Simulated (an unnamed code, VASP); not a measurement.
Sb2Te2O3: VASP beside the unnamed code

INCAR

```
ALGO     = Normal         # electronic algorithm
EDIFF    = 1E-6           # SCF threshold, eV
EDIFFG   = -0.08          # ionic threshold
ENCUT    = 600            # plane-wave cutoff, eV
GGA      = PE             # functional
IBRION   = 2              # ionic algorithm
ISIF     = 3              # what is computed and relaxed
ISMEAR   = 0              # smearing method
LASPH    = True           # aspherical terms in the spheres
LCHARG   = False          # write CHGCAR
LREAL    = False          # projectors in reciprocal space
LWAVE    = False          # write WAVECAR
NELM     = 80             # most SCF steps
NSW      = 36             # ionic steps
PREC     = Accurate       # precision mode
SIGMA    = 0.15           # smearing width, eV
```

Contents of KPOINTS:

```
k-points
0
Gamma
  3 3 2
```

POSCAR

```
Sb2Te2O3
1.0
    4.5383521700      0.0000000000      0.0000000000
   -2.2691760900      3.9303282700      0.0000000000
    0.0000000000      0.0000000000      9.8448518200
Sb Te O
2 2 3
Direct
    0.3333333300      0.6666666700      0.3369358000
    0.3333333300      0.6666666700      0.6630642000
    0.0000000000      0.0000000000      0.0000000000
    0.6666666700      0.3333333300      0.0000000000
    0.3333333300      0.6666666700      0.5000000000
    0.6666666700      0.3333333300      0.1794076800
    0.6666666700      0.3333333300      0.8205923200
```

Input for the unnamed code:

```yaml
crystal:
  lattice:
    - [4.53835217, 0.0, 0.0]
    - [-2.26917609, 3.93032827, 0.0]
    - [0.0, 0.0, 9.84485182]
  atoms:
    - { symbol: Sb, position: [0.33333333, 0.66666667, 0.3369358] }
    - { symbol: Sb, position: [0.33333333, 0.66666667, 0.6630642] }
    - { symbol: Te, position: [0.0, 0.0, 0.0] }
    - { symbol: Te, position: [0.66666667, 0.33333333, 0.0] }
    - { symbol: O, position: [0.33333333, 0.66666667, 0.5] }
    - { symbol: O, position: [0.66666667, 0.33333333, 0.17940768] }
    - { symbol: O, position: [0.66666667, 0.33333333, 0.82059232] }
basis:
  ecutwfc: 420
kpoints:
  mp_grid: { grid: [3, 3, 2] }
hamiltonian:
  xc: pbe
scf:
  occupations: { method: gaussian, width: 0.15 }
  lower_state_search: "off"
output:
  forces: true
  stress: true
  eigenvalues: true
relax:
  adjacent_minimum: "off"
  f_tol: 0.08
  max_steps: 16
  cell: { stress_tol: 0.8 }
```

Alike in both runs: task relaxation of cell and atoms; functional PBE; k mesh 3 × 3 × 2; occupations gaussian, width 0.15 eV; no spin polarisation.

|  | VASP | unnamed code |
| --- | --- | --- |
| version | VASP 6.6.1 | unnamed code |
| potentials or method | VASP PAW PBE potentials, release 64 (Sb, Te, O) | scalar-relativistic, plane waves, PAW |
| plane-wave cutoff (eV) | 600 | 420 |
| valence electrons in the cell | 40 | 80 |

```csv
,VASP,unnamed code,unnamed code less VASP
"gap on the k mesh at the Fermi level, each at its own relaxed structure (eV)",none,none,-
relaxed volume (Å³/atom),24.95,24.77,-0.182
relaxed length of the cell vector where the two differ most in proportion (Å),4.859,4.838,-0.0208
```

A gap of «none» marks a metal or a gap that the smearing closes. VASP's potentials hold 40 valence electrons a cell and the unnamed code's 80, so a difference there can come from the potentials and not from the codes.

The k mesh is coarse, so the values compare programs but aren't converged. Spin-orbit coupling is off throughout.

Cost of the runs:

|  | VASP | unnamed code |
| --- | --- | --- |
| wall time | not given | 52 s |
| run on | 1 core | 1 thread |
| processor | Intel Xeon 6975P-C (Granite Rapids) | Arm Neoverse V2 |
| launch command | `mpirun -np 1 vasp_std > vasp.out` | `dft run input.yaml --threads 1 --pin off --max-ram 2560MiB --backend cpu --events-out ev --progress --plain --runs-dir out` |

Each time is that of a single run on a host shared with other jobs, which can slow it. The unnamed code's time covers its whole relaxation, of 8 steps. The unnamed code was a development build.
